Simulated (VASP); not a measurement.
# AcSe (P6_3/mmc) in VASP: notebook

The runs below take AcSe through single point, relaxation of shape and atoms at fixed volume, with PBE.

Program: VASP 6.6.1. These are calculated values, not measurements. Logs are shortened: lines on timing, memory, paths and dates and some standing lists are left out, and cuts for length are marked.

## 1. The cell of the first run

It takes space group P6_3/mmc (No. 194, hexagonal). The conventional cell has a = 4.283 Å, b = 4.283 Å, c = 8.068 Å, α = 90.00°, β = 90.00°, γ = 120.00°. Within 4.3 Å of Ac (site symmetry -3m) lie 6 Se at 3.19 Å and 8 Ac at 4.03 to 4.28 Å. Within 4.3 Å of Se (site symmetry -6m2) lie 6 Ac at 3.19 Å and 6 Se at 4.28 Å.

## 2. Single point, PBE

INCAR

```
PREC = Accurate ; ENCUT = 520
EDIFF = 1E-6 ; ISMEAR = 0
SIGMA = 0.05 ; LREAL = False
LASPH = True ; NELM = 100
ALGO = Normal ; ISIF = 2
LWAVE = False ; LCHARG = True
GGA = PE ; LELF = True
LVHAR = True ; NBANDS = 25
```

KPOINTS

```
Automatic mesh
0
Gamma
  10 10 4
```

POSCAR

```
AcSe
1.0
    4.2828666881      0.0000000000      0.0000000000
   -2.1414333441      3.7090713529      0.0000000000
    0.0000000000      0.0000000000      8.0680416985
Ac Se
2 2
Direct
    0.0000000000      0.0000000000      0.0000000000
    0.0000000000      0.0000000000      0.5000000000
    0.3333333333      0.6666666667      0.2500000000
    0.6666666667      0.3333333333      0.7500000000
```

Potentials or basis: VASP PAW PBE potentials, release 64 (Ac, Se).

Run with:

```
> cat potpaw_PBE.64/Ac/POTCAR potpaw_PBE.64/Se/POTCAR > POTCAR
> mpirun -np 1 vasp_std > vasp.out
```

OUTCAR:

```text
PREC = Accurate
   ENCUT = 520
   EDIFF = 1E-6
   ISMEAR = 0
   LREAL = False
   LASPH = True
   NELM = 100
   ISIF = 2
   GGA = PE

 ion  position               nearest neighbor table
   1  0.000  0.000  0.000-   3 3.19   4 3.19   4 3.19   3 3.19   4 3.19   3 3.19
   2  0.000  0.000  0.500-   3 3.19   4 3.19   4 3.19   3 3.19   4 3.19   3 3.19
   3  0.333  0.667  0.250-   1 3.19   2 3.19   1 3.19   2 3.19   1 3.19   2 3.19
   4  0.667  0.333  0.750-   1 3.19   2 3.19   1 3.19   2 3.19   1 3.19   2 3.19

  LATTYP: Found a hexagonal cell.
 ALAT       =     4.2828666881
 C/A-ratio  =     1.8837947305

  Lattice vectors:

 A1 = (   4.2828666881,   0.0000000000,   0.0000000000)
 A2 = (  -2.1414333441,   3.7090713529,   0.0000000000)
 A3 = (   0.0000000000,   0.0000000000,   8.0680416985)

Analysis of symmetry for initial positions (statically):
=====================================================================
 Subroutine PRICEL returns:
 Original cell was already a primitive cell.

 Routine SETGRP: Setting up the symmetry group for a
 hexagonal supercell.

 Subroutine GETGRP returns: Found 24 space group operations
 (whereof 12 operations were pure point group operations)
 out of a pool of 24 trial point group operations.

The static configuration has the point symmetry D_3d.
 The point group associated with its full space group is D_6h.

Analysis of symmetry for dynamics (positions and initial velocities):
=====================================================================
 Subroutine PRICEL returns:
 Original cell was already a primitive cell.

 Routine SETGRP: Setting up the symmetry group for a
 hexagonal supercell.

 Subroutine GETGRP returns: Found 24 space group operations
 (whereof 12 operations were pure point group operations)
 out of a pool of 24 trial point group operations.

The dynamic configuration has the point symmetry D_3d.
 The point group associated with its full space group is D_6h.

 Subroutine INISYM returns: Found 24 space group operations
 (whereof 12 operations are pure point group operations),
 and found     1 'primitive' translations

----------------------------------------------------------------------------------------

                                     Primitive cell

  volume of cell :     128.1645

  direct lattice vectors                    reciprocal lattice vectors
     4.282866688  0.000000000  0.000000000     0.233488472  0.134804632  0.000000000
    -2.141433344  3.709071353  0.000000000     0.000000000  0.269609265  0.000000000
     0.000000000  0.000000000  8.068041699     0.000000000  0.000000000  0.123945815

  length of vectors
     4.282866688  4.282866688  8.068041699     0.269609265  0.269609265  0.123945815

  position of ions in fractional coordinates (direct lattice)
     0.000000000  0.000000000  0.000000000
     0.000000000  0.000000000  0.500000000
     0.333333333  0.666666667  0.250000000
     0.666666667  0.333333333  0.750000000

  ion indices of the primitive-cell ions
   primitive index   ion index
                 1           1
                 2           2
                 3           3
                 4           4

----------------------------------------------------------------------------------------

 KPOINTS: Automatic mesh

Automatic generation of k-mesh.
 Grid dimensions read from file:
 generate k-points for:   10   10    4

 Generating k-lattice:

  Cartesian coordinates                     Fractional coordinates (reciprocal lattice)
     0.023348847  0.013480463  0.000000000     0.100000000  0.000000000  0.000000000
     0.000000000  0.026960926  0.000000000     0.000000000  0.100000000  0.000000000
     0.000000000  0.000000000  0.030986454     0.000000000  0.000000000  0.250000000

  Length of vectors
     0.026960926  0.026960926  0.030986454

  Shift w.r.t. Gamma in fractional coordinates (k-lattice)
     0.000000000  0.000000000  0.000000000

 Subroutine IBZKPT returns following result:
 ===========================================

 Found     42 irreducible k-points:

 Following reciprocal coordinates:
            Coordinates               Weight
  0.000000  0.000000  0.000000      1.000000
  0.100000 -0.000000  0.000000      6.000000
  0.200000 -0.000000  0.000000      6.000000
  0.300000  0.000000  0.000000      6.000000
  0.400000 -0.000000  0.000000      6.000000
  0.500000  0.000000  0.000000      3.000000
[... 16 lines left out ...]
  0.300000  0.100000  0.250000     24.000000
  0.400000  0.100000  0.250000     24.000000
 [... further k-points ...]
   k-points           NKPTS =     42   k-points in BZ     NKDIM =     42   number of bands    NBANDS=     25
   number of dos      NEDOS =    301   number of ions     NIONS =      4
   total plane-waves  NPLWV =  61440
   dimension x,y,z NGX =    32 NGY =   32 NGZ =   60
   dimension x,y,z NGXF=    64 NGYF=   64 NGZF=  120
   ions per type =               2   2
   NGX,Y,Z   is equivalent  to a cutoff of  12.42, 12.42, 12.36 a.u.
   NGXF,Y,Z  is equivalent  to a cutoff of  24.84, 24.84, 24.73 a.u.
 SYSTEM =  unknown system
   PREC   = accura    normal or accurate (medium, high low for compatibility)
   ISTART =      0    job   : 0-new  1-cont  2-samecut
   ICHARG =      2    charge: 1-file 2-atom 10-const
   ISPIN  =      1    spin polarized calculation?
   LNONCOLLINEAR =      F non collinear calculations
   LSORBIT =      F    spin-orbit coupling
   LASPH  =      T    aspherical Exc in radial PAW
   ENCUT  =  520.0 eV  38.22 Ry    6.18 a.u.   7.96  7.96 15.00*2*pi/ulx,y,z
   NELM   =    100;   NELMIN=  2; NELMDL= -5     # of ELM steps
   EDIFF  = 0.1E-05   stopping-criterion for ELM
   LREAL  =      F    real-space projection
   EDIFFG = 0.1E-04   stopping-criterion for IOM
   NSW    =      0    number of steps for IOM
   IBRION =     -1    ionic relax: 0-MD 1-quasi-New 2-CG
   NFREE  =      0    steps in history (QN), initial steepest desc. (CG)
   ISIF   =      2    stress and relaxation
   ISYM   =      2    0-nonsym 1-usesym 2-fastsym
   POTIM  = 0.5000    time-step for ionic-motion
   TEBEG  =    0.0;   TEEND  =   0.0 temperature during run
   PSTRESS=    0.0 pullay stress
   NELECT =      34.0000    total number of electrons
   NUPDOWN=      -1.0000    fix difference up-down
   EMIN   =  10.00;   EMAX   =-10.00  energy-range for DOS
   EFERMI =   0.00;   METHOD = LEGACY
   ISMEAR =     0;   SIGMA  =   0.05  broadening in eV -4-tet -1-fermi 0-gaus
   EFERMI_NEDOS =   21; number of points for ismear=-14 and -15
   IALGO  =     38    algorithm
   IMIX   =      4    mixing-type and parameters
     AMIX     =   0.40;   BMIX     =  1.00
     AMIX_MAG =   1.60;   BMIX_MAG =  1.00
  volume/ion in A,a.u.               =      32.04       216.22
  Fermi-wavevector in a.u.,A,eV,Ry     =   1.051910  1.987821 15.055041  1.106514
  Thomas-Fermi vector in A             =   2.186972
   LORBIT       =      0    0 simple, 1 ext, 2 COOP (PROOUT), +10 PAW based schemes
   GGA     = PE    functional components
   LHFCALC =     F    Hartree Fock is set to
   AEXX    =    0.0000 exact exchange contribution
   IVDW    =     0    specifies the selected vdW correction
   LEPSILON=     F    determine dielectric tensor
   LRPA    =     F    only Hartree local field effects (RPA)
 non-spin polarized calculation
 Gauss-broadening in eV      SIGMA  =   0.05
  energy-cutoff  :      520.00
  volume of cell :      128.16
 maximum number of plane-waves:      3476
 NGX is ok and might be reduce to    32
   NGX = 15   NGY = 15   NGZ = 31

 number of electron      33.9999999 magnetization

 Free energy of the ion-electron system (eV)
  ---------------------------------------------------
  ext. energy  EPLUGINS =         0.00000000
  ---------------------------------------------------
  free energy    TOTEN  =       -21.96965951 eV

  energy without entropy =      -21.96881382  energy(sigma->0) =      -21.96923666

 E-fermi :   6.7305     XC(G=0):  -9.6281

 val. band max:        6.7023345951   @ k =   0.5000   0.0000   0.0000
 cond. band min:       6.7636143313   @ k =   0.5000   0.0000   0.2500
 fundamental gap:      0.0612797362
 Fermi energy:         6.7305478153

 k-point     1 :       0.0000    0.0000    0.0000
  band No.  band energies     occupation
      1     -29.2568      2.00000
      2     -29.2266      2.00000
      3     -10.1119      2.00000
      4      -8.8666      2.00000
      5      -8.8666      2.00000
      6      -8.7980      2.00000
[... 17 lines left out ...]
     24       9.7390      0.00000
     25      10.1267      0.00000

 k-point     2 :       0.1000   -0.0000    0.0000
  band No.  band energies     occupation
      1     -29.2541      2.00000
      2     -29.2241      2.00000
      3     -10.0650      2.00000
      4      -9.0245      2.00000
      5      -8.8826      2.00000
      6      -8.8423      2.00000
[... 17 lines left out ...]
     24       9.4963      0.00000
     25       9.9804      0.00000

 k-point     3 :       0.2000   -0.0000    0.0000
  band No.  band energies     occupation
      1     -29.2471      2.00000
      2     -29.2175      2.00000
      3      -9.9367      2.00000
      4      -9.3377      2.00000
      5      -9.0094      2.00000
      6      -8.9238      2.00000
[... 17 lines left out ...]
     24       9.5548      0.00000
     25       9.8566      0.00000

 k-point     4 :       0.3000    0.0000    0.0000
  band No.  band energies     occupation
      1     -29.2384      2.00000
      2     -29.2094      2.00000
      3      -9.8089      2.00000
      4      -9.5759      2.00000
      5      -9.2033      2.00000
      6      -8.9739      2.00000
[... 17 lines left out ...]
     24       9.6607      0.00000
     25       9.9610      0.00000

 k-point     5 :       0.4000   -0.0000    0.0000
  band No.  band energies     occupation
      1     -29.2313      2.00000
      2     -29.2028      2.00000
      3      -9.9094      2.00000
      4      -9.4933      2.00000
      5      -9.3516      2.00000
      6      -9.0137      2.00000
[... 17 lines left out ...]
     24       9.7647      0.00000
     25      10.0364      0.00000

 k-point     6 :       0.5000    0.0000    0.0000
  band No.  band energies     occupation
      1     -29.2286      2.00000
      2     -29.2003      2.00000
      3      -9.9731      2.00000
      4      -9.4186      2.00000
      5      -9.4064      2.00000
      6      -9.0287      2.00000
[... 17 lines left out ...]
     24      10.2062      0.00000
     25      10.3651      0.00000
[... 393 lines left out ...]
 k-point    21 :       0.1000    0.1000    0.2500
  band No.  band energies     occupation
      1     -29.2449      2.00000
      2     -29.2239      2.00000
      3      -9.8566      2.00000
      4      -9.2809      2.00000
      5      -8.9784      2.00000
      6      -8.9292      2.00000
[... 17 lines left out ...]
     24       9.1333      0.00000
     25       9.8467      0.00000

 k-point    22 :       0.2000    0.1000    0.2500
  band No.  band energies     occupation
      1     -29.2371      2.00000
      2     -29.2165      2.00000
      3      -9.7275      2.00000
      4      -9.4979      2.00000
      5      -9.1524      2.00000
      6      -8.9676      2.00000
[... 17 lines left out ...]
     24       9.4666      0.00000
     25      10.0980      0.00000

 k-point    23 :       0.3000    0.1000    0.2500
  band No.  band energies     occupation
      1     -29.2293      2.00000
      2     -29.2091      2.00000
      3      -9.7483      2.00000
      4      -9.5308      2.00000
      5      -9.3020      2.00000
      6      -9.0347      2.00000
[... 17 lines left out ...]
     24       9.7924      0.00000
     25      10.3590      0.00000

 k-point    24 :       0.4000    0.1000    0.2500
  band No.  band energies     occupation
      1     -29.2245      2.00000
      2     -29.2045      2.00000
      3      -9.8543      2.00000
      4      -9.4871      2.00000
      5      -9.3290      2.00000
      6      -9.0830      2.00000
[... 17 lines left out ...]
     24      10.0984      0.00000
     25      10.5278      0.00000

 [... further k-points ...]

------------------------ aborting loop because EDIFF is reached ----------------------------------------

  FORCE on cell =-STRESS in cart. coord.  units (eV):
  Direction    XX          YY          ZZ          XY          YZ          ZX
  --------------------------------------------------------------------------------------
  -------------------------------------------------------------------------------------
  Total        0.3617955      0.3617955      0.3757355     -0.0000000      0.0000000      0.0000000
  in kB        4.5227838      4.5227838      4.6970468     -0.0000000      0.0000000      0.0000000
  external PRESSURE =       4.5808714 kB  Pullay stress =       0.0000000 kB

 VOLUME and BASIS-vectors are now :
 -----------------------------------------------------------------------------
  energy-cutoff  :      520.00
  volume of cell :      128.16
      direct lattice vectors                 reciprocal lattice vectors
     4.282866688  0.000000000  0.000000000     0.233488472  0.134804632  0.000000000
    -2.141433344  3.709071353  0.000000000     0.000000000  0.269609265  0.000000000
     0.000000000  0.000000000  8.068041699     0.000000000  0.000000000  0.123945815

 POSITION                                       TOTAL-FORCE (eV/Angst)
 -----------------------------------------------------------------------------------
      0.00000      0.00000      0.00000         0.000000      0.000000      0.000000
      0.00000      0.00000      4.03402         0.000000      0.000000      0.000000
     -0.00000      2.47271      2.01701        -0.000000      0.000000      0.000000
      2.14143      1.23636      6.05103         0.000000     -0.000000     -0.000000
 -----------------------------------------------------------------------------------
    total drift:                                0.000000     -0.000000      0.000000

  FREE ENERGIE OF THE ION-ELECTRON SYSTEM (eV)
  ---------------------------------------------------
  free  energy   TOTEN  =       -21.9696595055 eV

  energy  without entropy=      -21.9688138244  energy(sigma->0) =      -21.96923666
```

It took 1.8 min on 1 thread of Intel Xeon Platinum 8259CL at 2.50GHz (Skylake/Cascade Lake), shared host; peak memory 0.33 GiB.

What came out:

* Free energy: -21.9697 eV
* Pressure: 0.5 GPa
* Band gap on the k mesh: zero (bands 17 and 18 overlap by 0.92 eV)

Caveat: spin-orbit coupling is left out, which moves the levels of the heavy elements.

## 3. Relaxation of shape and atoms at fixed volume, PBE

INCAR

```
PREC = Accurate
ENCUT = 600
EDIFF = 1E-7
ISMEAR = 0
SIGMA = 0.05
LREAL = F
LASPH = T
NELM = 100
ALGO = Normal
ISIF = 4
LWAVE = F
LCHARG = F
GGA = PE
IBRION = 2
NSW = 60
EDIFFG = -0.01
```

KPOINTS is that of step 2.

POSCAR

```
AcSe
1.0
    4.1786326071      0.0000000000      0.0000000000
   -2.0893163036      3.6188019908      0.0000000000
    0.0000000000      0.0000000000      8.4755691050
Ac Se
2 2
Direct
    0.0000000000      0.0000000000      0.0000000000
    0.0000000000      0.0000000000      0.5000000000
    0.3333333333      0.6666666667      0.2500000000
    0.6666666667      0.3333333333      0.7500000000
```

Potentials or basis: VASP PAW PBE potentials, release 64 (Ac, Se).

Run with:

```
> cat potpaw_PBE.64/Ac/POTCAR potpaw_PBE.64/Se/POTCAR > POTCAR
> mpirun -np 1 vasp_std > vasp.out
```

Wall time 10 min (1 thread of Intel Xeon Platinum 8259CL at 2.50GHz (Skylake/Cascade Lake), shared host); peak memory 0.4 GiB.

It converged, with:

```
Free energy               : -21.9697 eV
Energy gained by relaxing : 9.3 meV/atom
Ionic steps               : 5
Pressure after relaxing   : 0.5 GPa
Band gap on the k mesh    : zero (bands 17 and 18 overlap by 0.92 eV)
```

Step by step:
```
step  energy change (eV)  largest force (eV/Å)  pressure (GPa)  volume (Å³)
   1              0.0000                0.0000            0.09       128.16
   2             -0.0100                0.0000            0.16       128.16
   3             -0.0343                0.0000            0.37       128.16
   4              0.0173                0.0000            1.03       128.16
   5             -0.0372                0.0000            0.46       128.16
```

Final structure:
```yaml
crystal:
  lattice:
    - [4.28227, 0.00000, 0.00000]
    - [-2.14113, 3.70855, 0.00000]
    - [0.00000, 0.00000, 8.07030]
  atoms:
    - { symbol: Ac, position: [0.00000, 0.00000, 0.00000] }
    - { symbol: Ac, position: [0.00000, 0.00000, 0.50000] }
    - { symbol: Se, position: [0.33333, 0.66667, 0.25000] }
    - { symbol: Se, position: [0.66667, 0.33333, 0.75000] }
```

Levels at points of the mesh, in eV from the Fermi level:
| k point | band 15 | band 16 | band 17 | band 18 | band 19 | band 20 |
| --- | --- | --- | --- | --- | --- | --- |
| (0.00, 0.00, 0.00) | -2.89 | -2.89 | -1.52 | 0.11 | 0.78 | 0.78 |
| (0.50, 0.00, 0.00) | -3.28 | -3.02 | -1.28 | -0.03 | 2.37 | 2.41 |
| (0.00, 0.00, 0.50) | -3.44 | -3.44 | 0.08 | 0.08 | 1.39 | 1.39 |
| (0.50, 0.00, 0.50) | -3.62 | -3.62 | -0.33 | -0.33 | 1.89 | 1.89 |

Caveat: spin-orbit coupling is left out, which moves the levels of the heavy elements.

[end of part 1 of 2]

The gap in the log of VASP goes by the Fermi energy; the results here count the filled bands.